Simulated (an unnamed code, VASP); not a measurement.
## Zr5Al4 in VASP and in the unnamed code

Contents of INCAR:

```
SYSTEM = Zr5Al4
PREC = Accurate
ENCUT = 600
EDIFF = 1E-6
ISMEAR = 0
SIGMA = 0.1
LREAL = Auto
LASPH = .True.
NELM = 80
ALGO = Fast
ISIF = 3
LWAVE = .False.
LCHARG = .False.
GGA = PS
IBRION = 2
NSW = 70
EDIFFG = -0.005
KPAR = 2
```

KPOINTS

```
regular mesh
0
Gamma
  6 6 6
  0 0 0
```

Contents of POSCAR:

```
Zr5Al4
1.0
    8.4595218447      0.0000000000      0.0000000000
   -4.2297609223      7.3261608214      0.0000000000
    0.0000000000      0.0000000000      5.7930674761
Zr Al
10 8
Direct
    0.2900771151      0.2900771151      0.7500000000
    0.0000000000      0.7099228849      0.7500000000
    0.0000000000      0.2900771151      0.2500000000
    0.7099228849      0.0000000000      0.7500000000
    0.3333333333      0.6666666667      0.5000000000
    0.7099228849      0.7099228849      0.2500000000
    0.2900771151      0.0000000000      0.2500000000
    0.6666666667      0.3333333333      0.5000000000
    0.6666666667      0.3333333333      0.0000000000
    0.3333333333      0.6666666667      0.0000000000
    0.0000000000      0.6300574725      0.2500000000
    0.3699425275      0.3699425275      0.2500000000
    0.6300574725      0.0000000000      0.2500000000
    0.0000000000      0.0000000000      0.0000000000
    0.3699425275      0.0000000000      0.7500000000
    0.6300574725      0.6300574725      0.7500000000
    0.0000000000      0.0000000000      0.5000000000
    0.0000000000      0.3699425275      0.7500000000
```

Input for the unnamed code:

```yaml
crystal:
  lattice:
    - [8.4595218427, 0.0, 0.0]
    - [-4.2297609213, 7.3261608197, 0.0]
    - [0.0, 0.0, 5.7930674808]
  atoms:
    - { symbol: Zr, position: [0.2900771157, 0.2900771157, 0.75] }
    - { symbol: Zr, position: [0.0, 0.7099228843, 0.75] }
    - { symbol: Zr, position: [0.0, 0.2900771157, 0.25] }
    - { symbol: Zr, position: [0.7099228843, 0.0, 0.75] }
    - { symbol: Zr, position: [0.3333333333, 0.6666666667, 0.5] }
    - { symbol: Zr, position: [0.7099228843, 0.7099228843, 0.25] }
    - { symbol: Zr, position: [0.2900771157, 0.0, 0.25] }
    - { symbol: Zr, position: [0.6666666667, 0.3333333333, 0.5] }
    - { symbol: Zr, position: [0.6666666667, 0.3333333333, 0.0] }
    - { symbol: Zr, position: [0.3333333333, 0.6666666667, 0.0] }
    - { symbol: Al, position: [0.0, 0.6300574729, 0.25] }
    - { symbol: Al, position: [0.3699425271, 0.3699425271, 0.25] }
    - { symbol: Al, position: [0.6300574729, 0.0, 0.25] }
    - { symbol: Al, position: [0.0, 0.0, 0.0] }
    - { symbol: Al, position: [0.3699425271, 0.0, 0.75] }
    - { symbol: Al, position: [0.6300574729, 0.6300574729, 0.75] }
    - { symbol: Al, position: [0.0, 0.0, 0.5] }
    - { symbol: Al, position: [0.0, 0.3699425271, 0.75] }
basis:
  ecutwfc: 420
kpoints:
  mp_grid: { grid: [6, 6, 6] }
hamiltonian:
  xc: pbesol
scf:
  occupations: { method: gaussian, width: 0.1 }
output:
  forces: true
  stress: true
  eigenvalues: true
relax:
  adjacent_minimum: "off"
  f_tol: 0.005
  max_steps: 50
  cell: { stress_tol: 0.05 }
```

Alike in both runs: task relaxation of cell and atoms; functional PBEsol; k mesh 6 × 6 × 6; occupations gaussian, width 0.1 eV; no spin polarisation.

|  | VASP | unnamed code |
| --- | --- | --- |
| version | VASP 6.6.1 | unnamed code |
| potentials or method | VASP PAW PBE potentials, release 64 (Zr_sv, Al) | scalar-relativistic, plane waves, PAW |
| plane-wave cutoff (eV) | 600 | 420 |
| valence electrons in the cell | 144 | 144 |

The unnamed code gave:

* gap on the k mesh at the Fermi level, each at its own relaxed structure (eV): none
* relaxed volume (Å³/atom): 19.35
* relaxed length of the cell vector where the two differ most in proportion (Å): 5.726

Problem. Which values does VASP return?

Solution. gap on the k mesh at the Fermi level, each at its own relaxed structure (eV): none; relaxed volume (Å³/atom): 19.36; relaxed length of the cell vector where the two differ most in proportion (Å): 5.729.

VASP's potentials were made for PBE, not for PBEsol. A gap of «none» marks a metal or a gap that the smearing closes.

Time and hardware:

- unnamed code: 181 s of wall time on 8 threads of an AMD EPYC (Zen 3), started by `dft run input.yaml --threads 8 --pin off --max-ram 22528MiB --backend cpu --events-out ev --progress --plain --runs-dir out`.

Each run was timed once on a shared host, so it is rough. The unnamed code's time covers its whole relaxation, of 6 steps. The unnamed code was a development build.
